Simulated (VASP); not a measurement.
## Al5GaP6: single point with r2SCAN

The system is Al5GaP6.

```xyz
12
Lattice="6.7322 0.0000 0.0000 -3.3661 5.8302 0.0000 0.0000 0.0000 6.3859" Properties=species:S:1:pos:R:3 pbc="T T T"
Al    1.1227    1.9445    6.3851
Al   -2.2434    3.8857    6.3851
Al    4.4868    0.0000    6.3851
Al    3.3661    1.9434    3.1934
Al    0.0000    3.8868    3.1934
Ga    0.0000    0.0000    3.2009
P     1.1233    1.9455    2.3915
P    -2.2428    3.8847    2.3915
P     4.4857    0.0000    2.3915
P     3.3661    1.9434    5.5848
P     0.0000    3.8868    5.5848
P     0.0000    0.0000    5.5964
```

| Quantity | Value |
| --- | --- |
| Program | VASP 6.6.1 |
| Task | single point |
| Functional | r2SCAN |
| Potentials or basis | VASP PAW PBE potentials, release 64 (Al, Ga_d, P) |
| Cutoff | 550 eV |
| k mesh | 6 × 6 × 4 |
| Occupations | gaussian, width 0.02 eV |
| Spin | no spin polarisation |
| Dipole correction | no |
| Further INCAR settings | ALGO = Normal; EDIFF = 1e-06; NBANDS = 41 |

The pressure is -1.8 GPa. The largest force is 0.042 eV/Å and the band gap on the k mesh is 2.06 eV (least direct gap 2.57 eV).

Forces in eV/Å, atoms in the order of the input:
```
Al  -0.002 -0.003 -0.001
Al  -0.002  0.003 -0.001
Al   0.004  0.000 -0.001
Al   0.000  0.000  0.009
Al   0.000  0.000  0.009
Ga   0.000  0.000  0.014
P   -0.019 -0.033  0.008
P   -0.019  0.033  0.008
P    0.038  0.000  0.008
P    0.000  0.000 -0.005
P    0.000  0.000 -0.005
P    0.000  0.000 -0.042
```

Stress tensor (GPa, compression positive):
```
-1.82  0.00  0.00
 0.00 -1.82  0.00
 0.00  0.00 -1.73
```

Levels at points of the mesh, in eV from the valence-band top:
```
           k point  band 26  band 27  band 28  band 29  band 30  band 31  band 32  band 33
(0.00, 0.00, 0.00)    -1.00    -0.13     0.00     0.00     2.57     2.57     2.59     3.53
(0.50, 0.00, 0.00)    -1.01    -0.97    -0.91    -0.91     2.19     3.66     3.92     4.06
(0.00, 0.00, 0.50)    -0.60    -0.60    -0.50    -0.50     2.82     3.44     3.52     3.52
(0.50, 0.00, 0.50)    -1.73    -1.71    -1.70    -1.69     2.41     2.67     3.40     3.69
```

Wall time 33 min on 1 thread of Oxide Virtual Turin-like Processor, with other jobs on the host, peak memory 0.48 GiB.

Caveat: the PAW data sets were made with another functional, which shifts forces and pressure a little. A k mesh can miss the band edges.
